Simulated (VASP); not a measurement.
# MgO (Fm-3m) in VASP: further runs

Runs on MgO. Level: LDA. Tasks: relaxation of cell and atoms, single point.

Program: VASP 6.6.1. These are calculated values, not measurements. Logs are shortened: lines on timing, memory, paths and dates and some standing lists are left out, and cuts for length are marked.

**1. The cell of the first run**

It takes space group Fm-3m (No. 225, cubic). Conventional cell: a = 4.159 Å, b = 4.159 Å, c = 4.159 Å, α = 90.00°, β = 90.00°, γ = 90.00°. Mg (site symmetry m-3m) has 6 O at 2.08 Å within 2.8 Å. O (site symmetry m-3m) has 6 Mg at 2.08 Å within 2.8 Å.

**2. Relaxation of cell and atoms, LDA, target pressure 2 GPa, at which the enthalpy is minimised**

File INCAR:

```
ALGO = Normal ; EDIFF = 1E-7
EDIFFG = -0.001 ; ENCUT = 600
GGA_COMPAT = False ; IBRION = 2
ISIF = 3 ; ISMEAR = 0
LASPH = True ; LCHARG = False
LREAL = False ; LWAVE = False
NELM = 120 ; NELMIN = 4
NSW = 80 ; PREC = Accurate
PSTRESS = 20.0 ; SIGMA = 0.01
```

File KPOINTS:

```
k-points
0
Gamma
  10 10 10
```

File POSCAR:

```
MgO
1.0
    0.0000000000      2.0795508132      2.0795508132
    2.0795508132      0.0000000000      2.0795508132
    2.0795508132      2.0795508132      0.0000000000
Mg O
1 1
Direct
    0.0000000000      0.0000000000      0.0000000000
    0.5000000000      0.5000000000      0.5000000000
```

Potentials or basis: VASP PAW LDA potentials, release 64 (Mg, O).

Started as:

```console
$ cat potpaw_LDA.64/Mg/POTCAR potpaw_LDA.64/O/POTCAR > POTCAR
$ mpirun -np 1 vasp_std > vasp.out
```

OUTCAR:

```text
EDIFF = 1E-7
   EDIFFG = -0.001
   ENCUT = 600
   IBRION = 2
   ISIF = 3
   ISMEAR = 0
   LASPH = True
   LREAL = False
   NELM = 120
   NELMIN = 4
   NSW = 80
   PREC = Accurate
   PSTRESS = 20.0

 ion  position               nearest neighbor table
   1  0.000  0.000  0.000-   2 2.08   2 2.08   2 2.08   2 2.08   2 2.08   2 2.08
   2  0.500  0.500  0.500-   1 2.08   1 2.08   1 2.08   1 2.08   1 2.08   1 2.08

  LATTYP: Found a face centered cubic cell.
 ALAT       =     4.1591016264

  Lattice vectors:

 A1 = (   0.0000000000,   2.0795508132,   2.0795508132)
 A2 = (   2.0795508132,   0.0000000000,   2.0795508132)
 A3 = (   2.0795508132,   2.0795508132,   0.0000000000)

Analysis of symmetry for initial positions (statically):
=====================================================================
 Subroutine PRICEL returns:
 Original cell was already a primitive cell.

 Routine SETGRP: Setting up the symmetry group for a
 face centered cubic supercell.

 Subroutine GETGRP returns: Found 48 space group operations
 (whereof 48 operations were pure point group operations)
 out of a pool of 48 trial point group operations.

The static configuration has the point symmetry O_h .

Analysis of symmetry for dynamics (positions and initial velocities):
=====================================================================
 Subroutine PRICEL returns:
 Original cell was already a primitive cell.

 Routine SETGRP: Setting up the symmetry group for a
 face centered cubic supercell.

 Subroutine GETGRP returns: Found 48 space group operations
 (whereof 48 operations were pure point group operations)
 out of a pool of 48 trial point group operations.

The dynamic configuration has the point symmetry O_h .

 Subroutine INISYM returns: Found 48 space group operations
 (whereof 48 operations are pure point group operations),
 and found     1 'primitive' translations

----------------------------------------------------------------------------------------

                                     Primitive cell

  volume of cell :      17.9862

  direct lattice vectors                    reciprocal lattice vectors
     0.000000000  2.079550813  2.079550813    -0.240436539  0.240436539  0.240436539
     2.079550813  0.000000000  2.079550813     0.240436539 -0.240436539  0.240436539
     2.079550813  2.079550813  0.000000000     0.240436539  0.240436539 -0.240436539

  length of vectors
     2.940928964  2.940928964  2.940928964     0.416448301  0.416448301  0.416448301

  position of ions in fractional coordinates (direct lattice)
     0.000000000  0.000000000  0.000000000
     0.500000000  0.500000000  0.500000000

  ion indices of the primitive-cell ions
   primitive index   ion index
                 1           1
                 2           2

----------------------------------------------------------------------------------------

 KPOINTS: k-points

Automatic generation of k-mesh.
 Grid dimensions read from file:
 generate k-points for:   10   10   10

 Generating k-lattice:

  Cartesian coordinates                     Fractional coordinates (reciprocal lattice)
    -0.024043654  0.024043654  0.024043654     0.100000000  0.000000000  0.000000000
     0.024043654 -0.024043654  0.024043654     0.000000000  0.100000000  0.000000000
     0.024043654  0.024043654 -0.024043654     0.000000000  0.000000000  0.100000000

  Length of vectors
     0.041644830  0.041644830  0.041644830

  Shift w.r.t. Gamma in fractional coordinates (k-lattice)
     0.000000000  0.000000000  0.000000000

 Subroutine IBZKPT returns following result:
 ===========================================

 Found     47 irreducible k-points:

 Following reciprocal coordinates:
            Coordinates               Weight
  0.000000  0.000000  0.000000      1.000000
  0.100000  0.000000  0.000000      8.000000
  0.200000  0.000000  0.000000      8.000000
  0.300000  0.000000  0.000000      8.000000
  0.400000  0.000000  0.000000      8.000000
  0.500000  0.000000  0.000000      4.000000
[... 16 lines left out ...]
  0.300000  0.300000  0.000000      6.000000
  0.400000  0.300000  0.000000     24.000000
 [... further k-points ...]
   k-points           NKPTS =     47   k-points in BZ     NKDIM =     47   number of bands    NBANDS=      8
   number of dos      NEDOS =    301   number of ions     NIONS =      2
   total plane-waves  NPLWV =  13824
   dimension x,y,z NGX =    24 NGY =   24 NGZ =   24
   dimension x,y,z NGXF=    48 NGYF=   48 NGZF=   48
   ions per type =               1   1
   NGX,Y,Z   is equivalent  to a cutoff of  13.57, 13.57, 13.57 a.u.
   NGXF,Y,Z  is equivalent  to a cutoff of  27.13, 27.13, 27.13 a.u.
 SYSTEM =  unknown system
   PREC   = accura    normal or accurate (medium, high low for compatibility)
   ISTART =      0    job   : 0-new  1-cont  2-samecut
   ICHARG =      2    charge: 1-file 2-atom 10-const
   ISPIN  =      1    spin polarized calculation?
   LNONCOLLINEAR =      F non collinear calculations
   LSORBIT =      F    spin-orbit coupling
   LASPH  =      T    aspherical Exc in radial PAW
   ENCUT  =  600.0 eV  44.10 Ry    6.64 a.u.   5.87  5.87  5.87*2*pi/ulx,y,z
   NELM   =    120;   NELMIN=  4; NELMDL= -5     # of ELM steps
   EDIFF  = 0.1E-06   stopping-criterion for ELM
   LREAL  =      F    real-space projection
   EDIFFG = -.1E-02   stopping-criterion for IOM
   NSW    =     80    number of steps for IOM
   IBRION =      2    ionic relax: 0-MD 1-quasi-New 2-CG
   NFREE  =      1    steps in history (QN), initial steepest desc. (CG)
   ISIF   =      3    stress and relaxation
   ISYM   =      2    0-nonsym 1-usesym 2-fastsym
   POTIM  = 0.5000    time-step for ionic-motion
   TEBEG  =    0.0;   TEEND  =   0.0 temperature during run
   PSTRESS=   20.0 pullay stress
   NELECT =       8.0000    total number of electrons
   NUPDOWN=      -1.0000    fix difference up-down
   EMIN   =  10.00;   EMAX   =-10.00  energy-range for DOS
   EFERMI =   0.00;   METHOD = LEGACY
   ISMEAR =     0;   SIGMA  =   0.01  broadening in eV -4-tet -1-fermi 0-gaus
   EFERMI_NEDOS =   21; number of points for ismear=-14 and -15
   IALGO  =     38    algorithm
   IMIX   =      4    mixing-type and parameters
     AMIX     =   0.40;   BMIX     =  1.00
     AMIX_MAG =   1.60;   BMIX_MAG =  1.00
  volume/ion in A,a.u.               =       8.99        60.69
  Fermi-wavevector in a.u.,A,eV,Ry     =   1.249660  2.361515 21.247548  1.561651
  Thomas-Fermi vector in A             =   2.383691
   LORBIT       =      0    0 simple, 1 ext, 2 COOP (PROOUT), +10 PAW based schemes
   GGA     = CA    functional components
   LHFCALC =     F    Hartree Fock is set to
   AEXX    =    0.0000 exact exchange contribution
   IVDW    =     0    specifies the selected vdW correction
   LEPSILON=     F    determine dielectric tensor
   LRPA    =     F    only Hartree local field effects (RPA)
 conjugate gradient relaxation of ions
 non-spin polarized calculation
 Gauss-broadening in eV      SIGMA  =   0.01
  energy-cutoff  :      600.00
  volume of cell :       17.99
 maximum number of plane-waves:       620
   NGX = 11   NGY = 11   NGZ = 11

--------------------------------------- Ionic step        1  -------------------------------------------

 number of electron       8.0000000 magnetization

 Free energy of the ion-electron system (eV)
  ---------------------------------------------------
  ext. energy  EPLUGINS =         0.00000000
  ---------------------------------------------------
  free energy    TOTEN  =       -13.44826204 eV

  energy without entropy =      -13.44826204  energy(sigma->0) =      -13.44826204

------------------------ aborting loop because EDIFF is reached ----------------------------------------

  FORCE on cell =-STRESS in cart. coord.  units (eV):
  Direction    XX          YY          ZZ          XY          YZ          ZX
  --------------------------------------------------------------------------------------
  -------------------------------------------------------------------------------------
  Total       -0.2180886     -0.2180886     -0.2180886     -0.0000000      0.0000000      0.0000000
  in kB      -19.4269624    -19.4269624    -19.4269624     -0.0000000      0.0000000      0.0000000
  external PRESSURE =     -39.4269624 kB  Pullay stress =      20.0000000 kB
[... 61 lines left out ...]
  enthalpy is  TOTEN    =       -13.2276001395 eV   P V=        0.2174068386

--------------------------------------- Ionic step        3  -------------------------------------------

 number of electron       7.9999997 magnetization

 Free energy of the ion-electron system (eV)
  ---------------------------------------------------
  ext. energy  EPLUGINS =         0.00000000
  ---------------------------------------------------
  free energy    TOTEN  =       -13.44828321 eV

  energy without entropy =      -13.44828321  energy(sigma->0) =      -13.44828321

 E-fermi :   3.4150     XC(G=0): -11.8844

 val. band max:        3.3487040786   @ k =   0.0000   0.0000   0.0000
 cond. band min:       8.6150118202   @ k =   0.0000   0.0000   0.0000
 fundamental gap:      5.2663077416
 Fermi energy:         3.4150330465

 k-point     1 :       0.0000    0.0000    0.0000
  band No.  band energies     occupation
      1     -13.9783      2.00000
      2       3.3487      2.00000
      3       3.3487      2.00000
      4       3.3487      2.00000
      5       8.6150      0.00000
      6      19.2021      0.00000
      7      19.2021      0.00000
      8      19.2021      0.00000
[... 243 lines left out ...]
 k-point    24 :       0.4000    0.3000    0.0000
  band No.  band energies     occupation
      1     -12.5329      2.00000
      2      -0.4815      2.00000
      3       1.9289      2.00000
      4       2.1694      2.00000
      5      13.1874      0.00000
      6      13.6445      0.00000
      7      17.3175      0.00000
      8      22.0019      0.00000

 [... further k-points ...]
[... 5 lines left out ...]
  --------------------------------------------------------------------------------------
  -------------------------------------------------------------------------------------
  Total        0.2198603      0.2198603      0.2198603      0.0000000      0.0000000      0.0000000
  in kB       20.0218200     20.0218200     20.0218200      0.0000000      0.0000000      0.0000000
  external PRESSURE =       0.0218200 kB  Pullay stress =      20.0000000 kB
[... 17 lines left out ...]
  FREE ENERGIE OF THE ION-ELECTRON SYSTEM (eV)
  ---------------------------------------------------
  free  energy   TOTEN  =       -13.4482832072 eV

  energy  without entropy=      -13.4482832072  energy(sigma->0) =      -13.44828321

  enthalpy is  TOTEN    =       -13.2286625358 eV   P V=        0.2196206714

 reached required accuracy - stopping structural energy minimisation
```

Run time: 14 s. Hardware: 1 thread of Intel Xeon 8481C, shared host; peak memory 0.14 GiB.

Results:

```
Free energy                                                : -13.4483 eV
Relaxed volume                                             : 8.80 Å³/atom
Relaxed cell                                               : a = 2.919 Å, b = 2.919 Å, c = 2.919 Å, α = 60.00°, β = 60.00°, γ = 60.00°
Space group after relaxing (to 0.1 Å)                      : Fm-3m (No. 225)
Energy change on relaxing (the run minimises the enthalpy) : -0.0 meV/atom
Ionic steps                                                : 3
Pressure after relaxing                                    : 2.0 GPa
Band gap on the k mesh                                     : 5.27 eV
```

Final structure:
```cif
data_structure
_symmetry_space_group_name_H-M 'P 1'
_symmetry_Int_Tables_number 1
_cell_length_a 2.9194
_cell_length_b 2.9194
_cell_length_c 2.9194
_cell_angle_alpha 60.000
_cell_angle_beta 60.000
_cell_angle_gamma 60.000
_cell_volume 17.59
loop_
_atom_site_label
_atom_site_type_symbol
_atom_site_fract_x
_atom_site_fract_y
_atom_site_fract_z
_atom_site_occupancy
Mg1 Mg 0.00000 0.00000 0.00000 1
O1 O 0.50000 0.50000 0.50000 1
```

Caveat: the cell is relaxed towards a set pressure, so the run minimises the enthalpy, not the energy. Zero-point motion and thermal expansion aren't in these numbers.

**3. Single point, LDA**

This run uses another cell than the first one, of 8.31 Å³/atom.

File INCAR:

```
SYSTEM = MgO
  ALGO = Normal
  EDIFF = 1E-6
  ENCUT = 600
  GGA_COMPAT = .False.
  ISIF = 2
  ISMEAR = 0
  LASPH = .True.
  LCHARG = .True.
  LELF = .True.
  LREAL = .False.
  LVHAR = .True.
  LWAVE = .False.
  NBANDS = 11
  NELM = 120
  PREC = Accurate
  SIGMA = 0.01
```

File KPOINTS:

```
k-points
0
Gamma
  10 10 10
  0 0 0
```

File POSCAR:

```
MgO
1.0
    0.0000000000      2.0256745054      2.0256745054
    2.0256745054      0.0000000000      2.0256745054
    2.0256745054      2.0256745054      0.0000000000
Mg O
1 1
Direct
    0.0000000000      0.0000000000      0.0000000000
    0.5000000000      0.5000000000      0.5000000000
```

Potentials or basis: VASP PAW LDA potentials, release 64 (Mg, O).

Started as:

```console
$ cat potpaw_LDA.64/Mg/POTCAR potpaw_LDA.64/O/POTCAR > POTCAR
$ mpirun -np 1 vasp_std > vasp.out
```

Wall time 8.3 s (1 thread of Intel Xeon 8481C, shared host); peak memory 0.14 GiB.

It converged, with:

- Free energy: -13.3976 eV
- Pressure: 14.0 GPa
- Band gap on the k mesh: 5.88 eV

Levels at points of the mesh, in eV from the valence-band top:
```csv
k point,band 2,band 3,band 4,band 5,band 6,band 7
"(0.00, 0.00, 0.00)",0.00,0.00,0.00,5.88,16.16,16.16
"(0.50, 0.00, 0.00)",-5.25,-0.81,-0.81,8.49,13.74,17.22
"(0.50, 0.50, 0.00)",-4.66,-1.54,-1.54,8.98,11.03,14.17
```

Caveat: the cell stands under pressure.
